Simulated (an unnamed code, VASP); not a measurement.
**Mg9O8: VASP beside the unnamed code**

```
CELL_PARAMETERS angstrom
0.00000 4.35200 4.35200
4.35200 0.00000 4.35200
4.35200 4.35200 0.00000
ATOMIC_POSITIONS crystal
Mg 0.00543 0.00630 0.01856
Mg 0.04499 0.04551 0.36391
Mg 0.00543 0.46950 0.01855
Mg 0.99164 0.49529 0.51763
Mg 0.46865 0.00632 0.01855
Mg 0.49457 0.99237 0.51777
Mg 0.49304 0.49375 0.01933
Mg 0.49454 0.49513 0.51780
Mg 0.90405 0.90488 0.78600
O 0.25711 0.25813 0.24154
O 0.24438 0.24532 0.76475
O 0.25704 0.74312 0.24156
O 0.26080 0.72472 0.78972
O 0.74254 0.25778 0.24167
O 0.72410 0.26131 0.79024
O 0.75977 0.75967 0.22090
O 0.72403 0.72422 0.79029
```

Alike in both runs: functional LDA; k mesh 3 × 3 × 3; occupations fermi-dirac, width 0.02 eV; no spin polarisation.

The unnamed code relaxed the structure, and its values are those at the end. VASP's run is a single point on that final structure, the one shown.

```csv
,VASP,unnamed code
version,VASP 6.6.1,unnamed code
potentials or method,"VASP PAW LDA potentials, release 64 (Mg, O), cutoff 520 eV","scalar-relativistic, plane waves, PAW"
valence electrons in the cell,66,138
```

```csv
,VASP,unnamed code,unnamed code less VASP
rms of the force components (eV/Å),0.017,0.008,-0.0093
```

LDA's correlation is that of Perdew and Zunger in VASP and of Perdew and Wang (1992) in the unnamed code. VASP's potentials hold 66 valence electrons a cell and the unnamed code's 138, so a difference there can come from the potentials and not from the codes.

Run times:

|  | VASP | unnamed code |
| --- | --- | --- |
| wall time | not given | 89 s |
| run on | 1 core | 2 threads |
| processor | Intel Xeon 6975P-C (Granite Rapids) | AMD EPYC 7R43 (Zen 3) |
| launch command | `mpirun -np 1 vasp_std > vasp.out` | `dft run input.yaml --threads 2 --pin off --max-ram 5120MiB --backend cpu --events-out ev --progress --plain --runs-dir out` |

Each run was timed once on a host shared with other jobs, which can slow it. The unnamed code's time covers its whole relaxation, of 12 steps. The unnamed code was a development build. These times show the scale of the cost.
